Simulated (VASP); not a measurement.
Input of a VASP 6.6.1 run:

INCAR

```
PREC = Accurate ; ENCUT = 520
EDIFF = 1E-6 ; ISMEAR = 0
SIGMA = 0.1 ; LREAL = False
LASPH = True ; NELM = 100
ALGO = Normal ; ISIF = 2
LWAVE = False ; LCHARG = False
GGA = PE ; NBANDS = 26
```

File KPOINTS:

```
regular mesh
0
Gamma
  18 18 18
```

The input POSCAR:

```
NbP
1.0
   -1.6735233653      1.6735233653      5.7139826273
    1.6735233653     -1.6735233653      5.7139826273
    1.6735233653      1.6735233653     -5.7139826273
Nb P
2 2
Direct
    0.7500346790      0.7500346790      0.0000000000
    0.5000346790      1.0000346790      0.5000000000
    0.3325938960      0.3325938960      0.0000000000
    0.0825938960      0.5825938960      0.5000000000
```

Potentials or basis: VASP PAW PBE potentials, release 64 (Nb_sv, P).

The run is started by

```sh
$ cat potpaw_PBE.64/Nb_sv/POTCAR potpaw_PBE.64/P/POTCAR > POTCAR
$ mpirun -np 1 vasp_std > vasp.out
```

**Question.** What does it give for the pressure?

**Answer.** -0.4 GPa.

**Question.** Estimate the band gap on the k mesh.

**Answer.** Zero (bands 18 and 19 overlap by 0.14 eV).

Forces in eV/Å, atoms in the order of the input:
```
Nb   0.000  0.000 -0.002
Nb   0.000  0.000 -0.002
P    0.000  0.000  0.002
P    0.000  0.000  0.002
```

Cost: the PBE single point behind this (4 atoms in its input) needed 31 min of wall time on one MPI rank of Intel Xeon Platinum 8488C (Sapphire Rapids). The host was shared, so the time is rough.
